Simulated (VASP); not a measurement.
Ta5AlB2, 8 atoms in the cell. The typed cell holds 8 atoms: a = 5.780 Å, b = 5.780 Å, c = 3.547 Å, α = 90.00°, β = 90.00°, γ = 90.00°. The cell was generated, and may not be a known phase.

- Program: VASP 6.6.1
- Task: single point
- Functional: PBE
- Potentials or basis: VASP PAW PBE potentials, release 64 (Ta_pv, Al, B)
- Cutoff: 500 eV
- k mesh: 3 × 3 × 4
- Occupations: gaussian, width 0.2 eV
- Spin: no spin polarisation
- Dipole correction: no
- Further INCAR settings: ALGO = Normal; EDIFF = 1e-06; NBANDS = 42

Potentials or basis: VASP PAW PBE potentials, release 64 (Ta_pv, Al, B).

Command:

```console
$ cat potpaw_PBE.64/Ta_pv/POTCAR potpaw_PBE.64/Al/POTCAR potpaw_PBE.64/B/POTCAR > POTCAR
$ mpirun -np 1 vasp_std > vasp.out
```

Hardware: 1 thread of Intel Xeon 8481C (shared host).

Question: How long does it take, and how much memory?

Answer: Run time: 73 s on 1 thread of Intel Xeon 8481C, on a shared host, peak memory 0.22 GiB. Counts: scf iterations 14, k points 9.
